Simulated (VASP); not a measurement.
Crystal: SbPb.

```
Sb Pb
1.0
     2.07582   -2.68033    0.00000
     2.07582    2.68033    0.00000
     0.00000    0.00000    5.45348
Sb Pb
1 1
Direct
  0.50000 0.50000 0.50000
  0.00000 0.00000 0.00000
```

```yaml
Program: VASP 6.6.1
Task: relaxation of cell and atoms
Functional: LDA
Potentials_or_basis: VASP PAW LDA potentials, release 64 (Sb, Pb_d)
Cutoff: 500 eV
k_mesh: 9 × 9 × 6
Occupations: gaussian, width 0.15 eV
Spin: no spin polarisation
```

At the start: pressure -4.5 GPa; volume 30.34 Å³/atom.

Q: Where does the relaxation end?

A: Over 6 steps the energy falls by 42.9 meV/atom and the volume is 27.59 Å³/atom (-9.1 %); space group Cmmm (No. 65, to 0.1 Å) before and after.

Step by step:
```tsv
step	energy change (eV)	largest force (eV/Å)	pressure (GPa)	volume (Å³)
1	0.0000	0.0000	-4.46	60.68
2	-0.0759	0.0000	1.81	53.56
3	-0.0845	0.0000	0.01	55.13
4	-0.0845	0.0000	-0.10	55.24
5	-0.0850	0.0000	-0.10	55.22
6	-0.0859	0.0000	-0.07	55.17
```

Final structure:
```
CELL_PARAMETERS angstrom
1.98960 -2.59947 0.00000
1.98960 2.59947 0.00000
0.00000 0.00000 5.33380
ATOMIC_POSITIONS crystal
Sb 0.50000 0.50000 0.50000
Pb 0.00000 0.00000 0.00000
```

Caveat: an odd number of electrons without spin polarisation forces a metal; a magnetic or distorted state may lie lower.

Cost: the LDA cell relaxation behind this (2 atoms in its input) took 1.7 min (wall time) on one MPI rank of Intel Xeon 6975P-C (Granite Rapids). Command: `mpirun -np 1 vasp_std > vasp.out`. The host was shared, so the time is rough.
